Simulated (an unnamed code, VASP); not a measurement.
Two plane-wave programs on Cd

File INCAR:

```
SYSTEM = Cd
ALGO = Normal
EDIFF = 1E-7
ENCUT = 520
ISIF = 2
ISMEAR = -1
LASPH = .True.
LCHARG = .False.
LREAL = .False.
LWAVE = .False.
NBANDS = 12
NELM = 80
PREC = Accurate
SIGMA = 0.1
```

The input KPOINTS:

```
k-points
0
Gamma
  14 14 14
  0 0 0
```

POSCAR

```
Cd
1.0
   -1.7852893466      1.7852893466      1.7852893466
    1.7852893466     -1.7852893466      1.7852893466
    1.7852893466      1.7852893466     -1.7852893466
Cd
1
Direct
    0.0000000000      0.0000000000      0.0000000000
```

Input for the unnamed code:

```yaml
crystal:
  lattice:
    - [-1.7852893466, 1.7852893466, 1.7852893466]
    - [1.7852893466, -1.7852893466, 1.7852893466]
    - [1.7852893466, 1.7852893466, -1.7852893466]
  atoms:
    - { symbol: Cd, position: [0.0, 0.0, 0.0] }
hamiltonian:
  xc: lda
  pseudopotentials:
    kind: paw
    paw:
      Cd: "pseudopotentials/Cd.paw"
basis:
  ecutwfc: 420
  fft_grid_basis: typed
kpoints:
  mp_grid: { grid: [14, 14, 14], shift: [0, 0, 0] }
magnetization:
  spin_polarized: false
scf:
  occupations: { method: fermi_dirac, width: 0.1 }
  lower_state_search: "off"
output:
  stress: true
```

Alike in both runs: task single point; functional LDA; k mesh 14 × 14 × 14; occupations fermi-dirac, width 0.1 eV; no spin polarisation.

|  | VASP | unnamed code |
| --- | --- | --- |
| version | VASP 6.6.1 | unnamed code |
| potentials or method | VASP PAW LDA potentials, release 64 (Cd), cutoff 520 eV | plane waves (420 eV) with PAW, scalar-relativistic |
| valence electrons in the cell | 12 | 20 |

```tsv
	VASP	unnamed code	unnamed code less VASP
pressure (GPa)	-4.8	-5.1	-0.28
```

LDA's correlation is that of Perdew and Zunger in VASP and of Perdew and Wang (1992) in the unnamed code. VASP's potentials hold 12 valence electrons a cell and the unnamed code's 20, so a difference there can come from the potentials and not from the codes.

Cost of the runs:

|  | unnamed code | VASP |
| --- | --- | --- |
| wall time | 1.1 s | not given |
| run on | 2 threads | 1 core |
| processor | AMD EPYC 7R13 (Zen 3) | Intel Xeon 6975P-C (Granite Rapids) |
| launch command | not recorded | `mpirun -np 1 vasp_std > vasp.out` |

Each time is that of a single run on a shared host, so it is rough. A time includes anything else that the run computed. The unnamed code was a development build.
